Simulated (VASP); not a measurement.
The system is K.

```xyz
1
Lattice="2.6100 2.6100 2.6100 -2.6100 2.6100 2.6100 -2.6100 -2.6100 2.6100" Properties=species:S:1:pos:R:3 pbc="T T T"
K     0.0000    0.0000    0.0000
```

```yaml
Program: VASP 6.6.1
Task: relaxation of cell and atoms
Functional: r2SCAN
Potentials_or_basis: VASP PAW PBE potentials, release 64 (K_sv)
Cutoff: 550 eV
k_mesh: 6 × 6 × 6
Occupations: gaussian, width 0.1 eV
Spin: no spin polarisation
```

At the start: pressure 0.3 GPa; volume 71.12 Å³/atom.

**Question.** How do energy, volume and symmetry change on relaxing?

**Answer.** Over 3 steps the energy falls by 4.9 meV/atom and the volume is 76.23 Å³/atom (+7.2 %); space group Im-3m (No. 229, to 0.1 Å) before and after.

Step by step:
```
step  energy change (eV)  largest force (eV/Å)  pressure (GPa)  volume (Å³)
   1              0.0000                0.0000            0.30        71.12
   2             -0.0022                0.0000            0.21        72.51
   3             -0.0049                0.0000            0.02        76.23
```

Final structure:
```
K
1.0
     2.67110    2.67110    2.67110
    -2.67110    2.67110    2.67110
    -2.67110   -2.67110    2.67110
K
1
Direct
  0.00000 0.00000 0.00000
```

Caveat: the PAW data sets were made with another functional, which shifts forces and pressure a little.

Time and hardware: the r2SCAN cell relaxation behind this took 3.9 min on one MPI rank of Intel Xeon (Emerald Rapids). Command: `mpirun -np 1 vasp_std > vasp.out`. The host was shared with other jobs, which can slow a run.
